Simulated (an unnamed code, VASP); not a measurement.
# Two plane-wave programs on TiO

Contents of INCAR:

```
SYSTEM = TiO
  ALGO = Normal
  EDIFF = 1E-6
  ENCUT = 520
  GGA = PS
  ISIF = 2
  ISMEAR = 0
  LASPH = .True.
  LCHARG = .True.
  LELF = .True.
  LREAL = .False.
  LVHAR = .True.
  LWAVE = .False.
  NBANDS = 26
  NELM = 100
  PREC = Accurate
  SIGMA = 0.1
```

File KPOINTS:

```
k-points
0
Gamma
  12 12 6
  0 0 0
```

File POSCAR:

```
TiO
1.0
    2.8514707066     -0.0186689576      0.0252839089
   -1.4419031449      2.5007213170     -0.0140188111
    0.0493645122     -0.0031040501      5.6366670166
Ti O
2 2
Direct
    0.3630438548      0.6707408381      0.2568738809
    0.6864664936      0.3345497843      0.7217019283
    0.0198768609      0.0681682329     -0.0084931828
    0.0579966001      0.0243690062      0.4966656685
```

Input for the unnamed code:

```yaml
crystal:
  lattice:
    - [2.8514707066, -0.0186689576, 0.0252839089]
    - [-1.4419031449, 2.500721317, -0.0140188111]
    - [0.0493645122, -0.0031040501, 5.6366670166]
  atoms:
    - { symbol: Ti, position: [0.3630438548, 0.6707408381, 0.2568738809] }
    - { symbol: Ti, position: [0.6864664936, 0.3345497843, 0.7217019283] }
    - { symbol: O, position: [0.0198768609, 0.0681682329, -0.0084931828] }
    - { symbol: O, position: [0.0579966001, 0.0243690062, 0.4966656685] }
basis:
  ecutwfc: 600
kpoints:
  mp_grid: { grid: [12, 12, 6] }
hamiltonian:
  xc: pbesol
scf:
  occupations: { method: gaussian, width: 0.1 }
output:
  forces: true
  stress: true
  eigenvalues: true
```

Change from the starting cell: ecut displaced: 600 eV.

Alike in both runs: task single point; functional PBEsol; k mesh 12 × 12 × 6; occupations gaussian, width 0.1 eV; no spin polarisation.

|  | VASP | unnamed code |
| --- | --- | --- |
| version | VASP 6.6.1 | unnamed code |
| potentials or method | VASP PAW PBE potentials, release 64 (Ti_sv, O), cutoff 520 eV | scalar-relativistic, plane waves, PAW |
| valence electrons in the cell | 36 | 36 |

The unnamed code gave:

```
gap on the k mesh at the Fermi level (eV)                     : none
pressure (GPa)                                                : -10.0
traceless stress, the component that is largest in VASP (GPa) : -4.04
rms of the force components (eV/Å)                            : 1.027
```

Question: What did VASP give for the same quantities?

Answer: gap on the k mesh at the Fermi level (eV): none; pressure (GPa): -9.4; traceless stress, the component that is largest in VASP (GPa): -3.95; rms of the force components (eV/Å): 1.038.

VASP's potentials were made for PBE, not for PBEsol. Atom by atom the forces differ by 0.011 eV/Å (rms over components). A gap of «none» marks a metal or a gap that the smearing closes. The functional is the same, so the differences come from potentials, cutoffs and numerics.

Run times:

- unnamed code: 69 s of wall time on 1 thread of an Intel Xeon Platinum 8259CL (Skylake/Cascade Lake), started by `dft run input.yaml --threads 1 --pin off --max-ram 2560MiB --backend cpu --events-out ev --progress --plain --runs-dir out`.

Each run was timed once on a host shared with other jobs, which can slow it. A time includes anything else that the run computed. The unnamed code was a development build. These times show the scale of the cost.
